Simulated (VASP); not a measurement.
Here is a VASP 6.6.1 calculation.

Contents of INCAR:

```
  PREC = Accurate
  ENCUT = 520
  EDIFF = 1E-6
  ISMEAR = 0
  SIGMA = 0.1
  LREAL = F
  LASPH = T
  NELM = 60
  ALGO = Normal
  ISIF = 2
  LWAVE = F
  LCHARG = F
  LDIPOL = T
  IDIPOL = 3
  DIPOL = 0.5 0.5 0.314
  GGA = PE
  NBANDS = 37
```

Contents of KPOINTS:

```
Automatic mesh
0
Gamma
  9 9 1
```

File POSCAR:

```
V4O
1.0
    2.9971751491      0.0000000000      0.0000000000
    0.0000000000      2.9971751491      0.0000000000
    0.0000000000      0.0000000000     21.3333819395
V O
4 1
Direct
    0.5000000000      0.5000000000      0.1874995728
    0.0000000000      0.0000000000      0.2577457053
    0.5000000000      0.5000000000      0.3267158760
    0.0000000000      0.0000000000      0.3906263884
    0.5000000000      0.5000000000      0.4089075968
```

Potentials or basis: VASP PAW PBE potentials, release 64 (V_sv, O).

Run with:

```sh
$ cat potpaw_PBE.64/V_sv/POTCAR potpaw_PBE.64/O/POTCAR > POTCAR
$ mpirun -np 1 vasp_std > vasp.out
```

**Question.** Estimate the largest force.

**Answer.** 6.962 eV/Å.

**Question.** Predict the band gap on the k mesh.

**Answer.** Zero (band 29 reaches 0.96 eV, above the bottom of band 30 at 0.89 eV).

Forces on the atoms (eV/Å):
```
V    0.000  0.000  0.925
V    0.000  0.000 -1.062
V    0.000  0.000 -6.962
V    0.000  0.000  2.550
O    0.000  0.000  4.549
```

Caveat: the run has no spin polarisation. With open d or f shells a metallic result of PBE can be an artefact of self-interaction; +U or a hybrid may open a gap.

Run time: the PBE single point behind this (5 atoms in its input) took 82 s on one MPI rank of Intel Xeon 6975P-C (Granite Rapids). The host was shared, so the time is rough.
